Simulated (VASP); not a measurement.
HfMoC2, 4 atoms in the cell. The typed cell holds 4 atoms: a = 3.262 Å, b = 3.249 Å, c = 4.497 Å, α = 90.41°, β = 88.16°, γ = 91.41°. 

| Property | Result |
| --- | --- |
| Program | VASP 6.6.1 |
| Task | single point |
| Functional | PBE |
| Potentials or basis | VASP PAW PBE potentials, release 64 (Hf_pv, Mo_sv, C) |
| Cutoff | 520 eV |
| k mesh | 5 × 5 × 4 |
| Occupations | fermi-dirac, width 0.1 eV |
| Spin | no spin polarisation |
| Dipole correction | no |
| Further INCAR settings | ALGO = Normal; EDIFF = 1e-06; NBANDS = 24 |

Potentials or basis: VASP PAW PBE potentials, release 64 (Hf_pv, Mo_sv, C).

Launch:

```sh
$ cat potpaw_PBE.64/Hf_pv/POTCAR potpaw_PBE.64/Mo_sv/POTCAR potpaw_PBE.64/C/POTCAR > POTCAR
$ mpirun -np 1 vasp_std > vasp.out
```

Hardware: 1 thread of Intel(R) Xeon(R) 6975P-C (Granite Rapids), with other jobs on the host.

How long does it take, and how much memory?

It took 20 s on 1 thread of Intel(R) Xeon(R) 6975P-C (Granite Rapids), on a shared host, peak memory 0.19 GiB. Counts: scf iterations 15, k points 51.
